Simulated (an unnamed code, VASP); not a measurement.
# HPt12: VASP beside the unnamed code

```xyz
13
Lattice="5.6146 0.0000 0.0000 0.0000 5.6146 0.0000 0.0000 0.0000 20.8517" Properties=species:S:1:pos:R:3 pbc="T T T"
Pt    1.4036    1.4036    4.0000
Pt    1.4036    4.2109    4.0000
Pt    4.2109    1.4036    4.0000
Pt    4.2109    4.2109    4.0000
Pt    0.0000    0.0000    5.9265
Pt    0.0000    2.8073    5.9265
Pt    2.8073    0.0000    5.9265
Pt    2.8073    2.8073    5.9265
Pt    1.4036    1.4036    7.8517
Pt    1.4036    4.2109    7.8517
Pt    4.2109    1.4036    7.8517
Pt    4.2109    4.2109    7.8517
H     1.4036    1.4036   10.0817
```

Alike in both runs: task single point; functional PBE; k mesh 5 × 5 × 1; occupations gaussian, width 0.1 eV; collinear spin.

|  | VASP | unnamed code |
| --- | --- | --- |
| version | VASP 6.6.1 | unnamed code |
| potentials or method | VASP PAW PBE potentials, release 64 (Pt, H) | scalar-relativistic, plane waves, PAW |
| plane-wave cutoff (eV) | 520 | 420 |
| valence electrons in the cell | 121 | 217 |

The unnamed code gave:

```
gap on the k mesh at the Fermi level (eV) : none
rms of the force components (eV/Å)        : 0.638
net moment per atom (μB)                  : 0.00
```

What did VASP give for the same quantities?

gap on the k mesh at the Fermi level (eV): none; rms of the force components (eV/Å): 0.634; net moment per atom (μB): 0.00.

Atom by atom the forces differ by 0.009 eV/Å (rms over components). A gap of «none» marks a metal or a gap that the smearing closes. VASP's potentials hold 121 valence electrons a cell and the unnamed code's 217, so a difference there can come from the potentials and not from the codes. The unnamed code's warnings: seeded moment not kept.

Neither program's run includes spin-orbit coupling.

Cost of the runs:

|  | VASP | unnamed code |
| --- | --- | --- |
| wall time | not given | 75 s |
| run on | 4 cores (one MPI rank each) | 4 threads |
| processor | Intel Xeon Platinum 8259CL (Skylake/Cascade Lake) | Arm Neoverse V2 |
| launch command | `mpirun -np 4 vasp_std > vasp.out` | `dft run input.yaml --threads 4 --pin off --max-ram 12288MiB --backend cpu --events-out ev --progress --plain --runs-dir out` |

Each time is that of a single run on a host shared with other jobs, which can slow it. A run may also have computed things that aren't shown. The unnamed code was a development build. These times show the scale of the cost.
